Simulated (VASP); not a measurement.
# CuSn3 (P-4m2) in VASP: single point with PBE

Aim: the single point of CuSn3 with PBE.

Everything below comes from runs of VASP 6.6.1. Logs are shortened: lines on timing, memory, paths and dates and some standing lists are left out, and cuts for length are marked.

**1. The cell of the first run**

The structure is tetragonal, space group P-4m2 (No. 115). The conventional cell has a = 3.809 Å, b = 3.809 Å, c = 7.994 Å, α = 90.00°, β = 90.00°, γ = 90.00°. Within 3.5 Å of Cu (site symmetry -4m2) lie 4 Sn at 2.62 Å. Sn (site symmetry -4m2) has 8 Sn at 2.91 to 3.81 Å within 3.9 Å. Within 3.5 Å of Sn (site symmetry 2mm) lie 2 Cu at 2.62 Å and 2 Sn at 2.91 Å.

The cell was generated, and may not be a known phase.

**2. Single point, PBE**

Input file INCAR:

```
SYSTEM = CuSn3
PREC = Accurate
ENCUT = 600
EDIFF = 1E-6
ISMEAR = 0
SIGMA = 0.2
LREAL = .False.
LASPH = .True.
NELM = 120
ALGO = Normal
ISIF = 2
LWAVE = .False.
LCHARG = .True.
GGA = PE
LELF = .True.
LVHAR = .True.
NBANDS = 34
GGA_COMPAT = .False.
```

Input file KPOINTS:

```
regular mesh
0
Gamma
  5 5 3
  0 0 0
```

Input file POSCAR:

```
CuSn3
1.0
    3.8094146521      0.0000000000      0.0000000000
    0.0000000000      3.8094146521      0.0000000000
    0.0000000000      0.0000000000      7.9941395416
Cu Sn
1 3
Direct
    0.0000000000      0.0000000000      0.0000000000
    0.5000000000      0.5000000000      0.5000000000
    0.0000000000      0.5000000000      0.2255690591
    0.5000000000      0.0000000000      0.7744309409
```

Potentials or basis: VASP PAW PBE potentials, release 64 (Cu, Sn_d).

Run with:

```bash
cat potpaw_PBE.64/Cu/POTCAR potpaw_PBE.64/Sn_d/POTCAR > POTCAR
mpirun -np 1 vasp_std > vasp.out
```

OUTCAR:

```text
SYSTEM = CuSn3
   PREC = Accurate
   ENCUT = 600
   EDIFF = 1E-6
   ISMEAR = 0
   LREAL = .False.
   LASPH = .True.
   NELM = 120
   ISIF = 2
   GGA = PE

 ion  position               nearest neighbor table
   1  0.000  0.000  0.000-   3 2.62   4 2.62   3 2.62   4 2.62
   2  0.500  0.500  0.500-   3 2.91   4 2.91   4 2.91   3 2.91
   3  0.000  0.500  0.226-   1 2.62   1 2.62   2 2.91   2 2.91
   4  0.500  0.000  0.774-   1 2.62   1 2.62   2 2.91   2 2.91

  LATTYP: Found a simple tetragonal cell.
 ALAT       =     3.8094146521
 C/A-ratio  =     2.0985217603

  Lattice vectors:

 A1 = (   3.8094146521,   0.0000000000,   0.0000000000)
 A2 = (   0.0000000000,   3.8094146521,   0.0000000000)
 A3 = (   0.0000000000,   0.0000000000,   7.9941395416)

Analysis of symmetry for initial positions (statically):
=====================================================================
 Subroutine PRICEL returns:
 Original cell was already a primitive cell.

 Routine SETGRP: Setting up the symmetry group for a
 simple tetragonal supercell.

 Subroutine GETGRP returns: Found  8 space group operations
 (whereof  8 operations were pure point group operations)
 out of a pool of 16 trial point group operations.

The static configuration has the point symmetry D_2d.

Analysis of symmetry for dynamics (positions and initial velocities):
=====================================================================
 Subroutine PRICEL returns:
 Original cell was already a primitive cell.

 Routine SETGRP: Setting up the symmetry group for a
 simple tetragonal supercell.

 Subroutine GETGRP returns: Found  8 space group operations
 (whereof  8 operations were pure point group operations)
 out of a pool of 16 trial point group operations.

The dynamic configuration has the point symmetry D_2d.

 Subroutine INISYM returns: Found  8 space group operations
 (whereof  8 operations are pure point group operations),
 and found     1 'primitive' translations

----------------------------------------------------------------------------------------

                                     Primitive cell

  volume of cell :     116.0081

  direct lattice vectors                    reciprocal lattice vectors
     3.809414652  0.000000000  0.000000000     0.262507522  0.000000000  0.000000000
     0.000000000  3.809414652  0.000000000     0.000000000  0.262507522  0.000000000
     0.000000000  0.000000000  7.994139542     0.000000000  0.000000000  0.125091637

  length of vectors
     3.809414652  3.809414652  7.994139542     0.262507522  0.262507522  0.125091637

  position of ions in fractional coordinates (direct lattice)
     0.000000000  0.000000000  0.000000000
     0.500000000  0.500000000  0.500000000
     0.000000000  0.500000000  0.225569059
     0.500000000  0.000000000  0.774430941

  ion indices of the primitive-cell ions
   primitive index   ion index
                 1           1
                 2           2
                 3           3
                 4           4

----------------------------------------------------------------------------------------

 KPOINTS: regular mesh

Automatic generation of k-mesh.
 Grid dimensions read from file:
 generate k-points for:    5    5    3

 Generating k-lattice:

  Cartesian coordinates                     Fractional coordinates (reciprocal lattice)
     0.052501504  0.000000000  0.000000000     0.200000000  0.000000000  0.000000000
     0.000000000  0.052501504  0.000000000     0.000000000  0.200000000  0.000000000
     0.000000000  0.000000000  0.041697212     0.000000000  0.000000000  0.333333333

  Length of vectors
     0.052501504  0.052501504  0.041697212

  Shift w.r.t. Gamma in fractional coordinates (k-lattice)
     0.000000000  0.000000000  0.000000000

 Subroutine IBZKPT returns following result:
 ===========================================

 Found     12 irreducible k-points:

 Following reciprocal coordinates:
            Coordinates               Weight
  0.000000  0.000000  0.000000      1.000000
  0.200000  0.000000  0.000000      4.000000
  0.400000  0.000000  0.000000      4.000000
  0.200000  0.200000  0.000000      4.000000
  0.400000  0.200000  0.000000      8.000000
  0.400000  0.400000  0.000000      4.000000
  0.000000  0.000000  0.333333      2.000000
  0.200000  0.000000  0.333333      8.000000
  0.400000  0.000000  0.333333      8.000000
  0.200000  0.200000  0.333333      8.000000
  0.400000  0.200000  0.333333     16.000000
  0.400000  0.400000  0.333333      8.000000
   k-points           NKPTS =     12   k-points in BZ     NKDIM =     12   number of bands    NBANDS=     34
   number of dos      NEDOS =    301   number of ions     NIONS =      4
   total plane-waves  NPLWV =  57600
   dimension x,y,z NGX =    30 NGY =   30 NGZ =   64
   dimension x,y,z NGXF=    60 NGYF=   60 NGZF=  128
   ions per type =               1   3
   NGX,Y,Z   is equivalent  to a cutoff of  13.09, 13.09, 13.31 a.u.
   NGXF,Y,Z  is equivalent  to a cutoff of  26.18, 26.18, 26.62 a.u.
 SYSTEM =  CuSn3
   PREC   = accura    normal or accurate (medium, high low for compatibility)
   ISTART =      0    job   : 0-new  1-cont  2-samecut
   ICHARG =      2    charge: 1-file 2-atom 10-const
   ISPIN  =      1    spin polarized calculation?
   LNONCOLLINEAR =      F non collinear calculations
   LSORBIT =      F    spin-orbit coupling
   LASPH  =      T    aspherical Exc in radial PAW
   ENCUT  =  600.0 eV  44.10 Ry    6.64 a.u.   7.61  7.61 15.97*2*pi/ulx,y,z
   NELM   =    120;   NELMIN=  2; NELMDL= -5     # of ELM steps
   EDIFF  = 0.1E-05   stopping-criterion for ELM
   LREAL  =      F    real-space projection
[... 7 lines left out ...]
   TEBEG  =    0.0;   TEEND  =   0.0 temperature during run
   PSTRESS=    0.0 pullay stress
   NELECT =      53.0000    total number of electrons
   NUPDOWN=      -1.0000    fix difference up-down
   EMIN   =  10.00;   EMAX   =-10.00  energy-range for DOS
   EFERMI =   0.00;   METHOD = LEGACY
   ISMEAR =     0;   SIGMA  =   0.20  broadening in eV -4-tet -1-fermi 0-gaus
   EFERMI_NEDOS =   21; number of points for ismear=-14 and -15
   IALGO  =     38    algorithm
   IMIX   =      4    mixing-type and parameters
     AMIX     =   0.40;   BMIX     =  1.00
     AMIX_MAG =   1.60;   BMIX_MAG =  1.00
  volume/ion in A,a.u.               =      29.00       195.72
  Fermi-wavevector in a.u.,A,eV,Ry     =   1.260871  2.382701 21.630489  1.589796
  Thomas-Fermi vector in A             =   2.394359
   LORBIT       =      0    0 simple, 1 ext, 2 COOP (PROOUT), +10 PAW based schemes
   GGA     = PE    functional components
   LHFCALC =     F    Hartree Fock is set to
   AEXX    =    0.0000 exact exchange contribution
   IVDW    =     0    specifies the selected vdW correction
   LEPSILON=     F    determine dielectric tensor
   LRPA    =     F    only Hartree local field effects (RPA)
 non-spin polarized calculation
 Gauss-broadening in eV      SIGMA  =   0.20
  energy-cutoff  :      600.00
  volume of cell :      116.01
 maximum number of plane-waves:      3895
   NGX = 15   NGY = 15   NGZ = 31

 number of electron      53.0000025 magnetization

 Free energy of the ion-electron system (eV)
  ---------------------------------------------------
  ext. energy  EPLUGINS =         0.00000000
  ---------------------------------------------------
  free energy    TOTEN  =       -14.28133275 eV

  energy without entropy =      -14.25828937  energy(sigma->0) =      -14.26981106

 E-fermi :   5.4874     XC(G=0):  -9.4285

 val. band max:        5.4333188768   @ k =   0.2000   0.0000   0.0000
 cond. band min:       5.6521830992   @ k =   0.2000   0.2000   0.3333
 fundamental gap:      0.2188642224
 Fermi energy:         5.4874240641

 k-point     1 :       0.0000    0.0000    0.0000
  band No.  band energies     occupation
      1     -15.9887      2.00000
      2     -15.9887      2.00000
      3     -15.9676      2.00000
      4     -15.9127      2.00000
      5     -15.9018      2.00000
      6     -15.8592      2.00000
[... 26 lines left out ...]
     33       9.9735      0.00000
     34      11.1326      0.00000

 k-point     2 :       0.2000    0.0000    0.0000
  band No.  band energies     occupation
      1     -15.9891      2.00000
      2     -15.9824      2.00000
      3     -15.9497      2.00000
      4     -15.9012      2.00000
      5     -15.8878      2.00000
      6     -15.8625      2.00000
[... 26 lines left out ...]
     33      11.7964      0.00000
     34      12.7369      0.00000

 k-point     3 :       0.4000    0.0000    0.0000
  band No.  band energies     occupation
      1     -15.9901      2.00000
      2     -15.9653      2.00000
      3     -15.9260      2.00000
      4     -15.8883      2.00000
      5     -15.8670      2.00000
      6     -15.8516      2.00000
[... 26 lines left out ...]
     33      10.8935      0.00000
     34      11.2405      0.00000

 k-point     4 :       0.2000    0.2000    0.0000
  band No.  band energies     occupation
      1     -15.9850      2.00000
      2     -15.9739      2.00000
      3     -15.9326      2.00000
      4     -15.8927      2.00000
      5     -15.8765      2.00000
      6     -15.8661      2.00000
[... 26 lines left out ...]
     33      12.4752      0.00000
     34      12.8014      0.00000

 k-point     5 :       0.4000    0.2000    0.0000
  band No.  band energies     occupation
      1     -15.9801      2.00000
      2     -15.9506      2.00000
      3     -15.9151      2.00000
      4     -15.8816      2.00000
      5     -15.8708      2.00000
      6     -15.8548      2.00000
[... 177 lines left out ...]
 k-point    10 :       0.2000    0.2000    0.3333
  band No.  band energies     occupation
      1     -15.9837      2.00000
      2     -15.9753      2.00000
      3     -15.9318      2.00000
      4     -15.8930      2.00000
      5     -15.8774      2.00000
      6     -15.8658      2.00000
[... 26 lines left out ...]
     33      12.0636      0.00000
     34      12.7563      0.00000

 k-point    11 :       0.4000    0.2000    0.3333
  band No.  band energies     occupation
      1     -15.9790      2.00000
      2     -15.9511      2.00000
      3     -15.9153      2.00000
      4     -15.8817      2.00000
      5     -15.8703      2.00000
      6     -15.8557      2.00000
[... 26 lines left out ...]
     33      10.8840      0.00000
     34      12.2671      0.00000

 k-point    12 :       0.4000    0.4000    0.3333
  band No.  band energies     occupation
      1     -15.9488      2.00000
      2     -15.9356      2.00000
      3     -15.9008      2.00000
      4     -15.8932      2.00000
      5     -15.8711      2.00000
      6     -15.8510      2.00000
[... 26 lines left out ...]
     33      10.0537      0.00000
     34      10.2509      0.00000

------------------------ aborting loop because EDIFF is reached ----------------------------------------

  FORCE on cell =-STRESS in cart. coord.  units (eV):
  Direction    XX          YY          ZZ          XY          YZ          ZX
  --------------------------------------------------------------------------------------
  -------------------------------------------------------------------------------------
  Total       -0.0220173     -0.0220173     -0.4777960      0.0000000      0.0000000     -0.0000000
  in kB       -0.3040796     -0.3040796     -6.5987992      0.0000000      0.0000000     -0.0000000
  external PRESSURE =      -2.4023195 kB  Pullay stress =       0.0000000 kB

 VOLUME and BASIS-vectors are now :
 -----------------------------------------------------------------------------
  energy-cutoff  :      600.00
  volume of cell :      116.01
      direct lattice vectors                 reciprocal lattice vectors
     3.809414652  0.000000000  0.000000000     0.262507522  0.000000000  0.000000000
     0.000000000  3.809414652  0.000000000     0.000000000  0.262507522  0.000000000
     0.000000000  0.000000000  7.994139542     0.000000000  0.000000000  0.125091637

 POSITION                                       TOTAL-FORCE (eV/Angst)
 -----------------------------------------------------------------------------------
      0.00000      0.00000      0.00000         0.000000     -0.000000      0.000000
      1.90471      1.90471      3.99707        -0.000000      0.000000      0.000000
      0.00000      1.90471      1.80323        -0.000000     -0.000000      0.035051
      1.90471      0.00000      6.19091        -0.000000     -0.000000     -0.035051
 -----------------------------------------------------------------------------------
    total drift:                                0.000000      0.000000      0.000000

  FREE ENERGIE OF THE ION-ELECTRON SYSTEM (eV)
  ---------------------------------------------------
  free  energy   TOTEN  =       -14.2813327501 eV

  energy  without entropy=      -14.2582893698  energy(sigma->0) =      -14.26981106
```

It took 85 s on 1 thread of Intel Xeon (Emerald Rapids), shared host; peak memory 0.25 GiB.

What came out:

```
Free energy            : -14.2813 eV
Pressure               : -0.2 GPa
Largest force          : 0.035 eV/Å
Band gap on the k mesh : zero (an odd number of electrons rules out a gap without spin polarisation)
```

Forces on the atoms (eV/Å):
```
Cu   0.000  0.000  0.000
Sn   0.000  0.000  0.000
Sn   0.000  0.000  0.035
Sn   0.000  0.000 -0.035
```

Caveat: spin-orbit coupling is left out, which moves the levels of the heavy elements.

The gap in the log of VASP goes by the Fermi energy; the results here count the filled bands.